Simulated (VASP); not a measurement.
Write the native input for VASP 6.6.1 that does the following.

```
Task                   : relaxation of cell and atoms
Functional             : PBEsol
Potentials or basis    : VASP PAW PBE potentials, release 64 (Pd, Pt, Au)
Cutoff                 : 600 eV
k mesh                 : 18 × 18 × 6
Occupations            : gaussian, width 0.1 eV
Spin                   : no spin polarisation
Dipole correction      : no
Further INCAR settings : ALGO = Normal; EDIFF = 1e-06; IBRION = 2; EDIFFG = -0.005; NSW = 100; ISIF = 3
```

The structure of PdPtAu lies in POSCAR:

```
PdPtAu
1.0
    2.7877164389      0.0000000000      0.0000000000
   -1.3938582195      2.4142332546      0.0000000000
    0.0000000000      0.0000000000      6.8890697784
Pd Pt Au
1 1 1
Direct
    0.0000000000      0.0000000000      0.3362017965
    0.6666666667      0.3333333333      0.6608924579
    0.3333333333      0.6666666667      0.0029057457
```

One way to write it, as run:

INCAR

```
SYSTEM = PdPtAu
  ALGO = Normal
  EDIFF = 1E-6
  EDIFFG = -0.005
  ENCUT = 600
  GGA = PS
  IBRION = 2
  ISIF = 3
  ISMEAR = 0
  LASPH = .TRUE.
  LCHARG = .FALSE.
  LREAL = .FALSE.
  LWAVE = .FALSE.
  NELM = 100
  NSW = 100
  PREC = Accurate
  SIGMA = 0.1
```

KPOINTS

```
k-points
0
G
  18 18 6
  0 0 0
```

Potentials or basis: VASP PAW PBE potentials, release 64 (Pd, Pt, Au).

The run is started by

```bash
$ cat potpaw_PBE.64/Pd/POTCAR potpaw_PBE.64/Pt/POTCAR potpaw_PBE.64/Au/POTCAR > POTCAR
$ mpirun -np 1 vasp_std > vasp.out
```

It gave:

```yaml
Relaxed_volume: 15.46 Å³/atom
Relaxed_cell: a = 2.785 Å, b = 2.785 Å, c = 6.902 Å, α = 90.00°, β = 90.00°, γ = 120.00°
Space_group_after_relaxing_to_0.05_Å: P3m1 (No. 156)
Energy_gained_by_relaxing: 0.0 meV/atom
Ionic_steps: 9
Pressure_after_relaxing: 0.0 GPa
```

Caveat: the PAW data sets were made with another functional, which shifts forces and pressure a little.

Run time: 13 min on 1 thread of Intel(R) Xeon(R) Platinum 8259CL CPU @ 2.50GHz (Skylake/Cascade Lake), with other jobs on the host, peak memory 0.41 GiB.
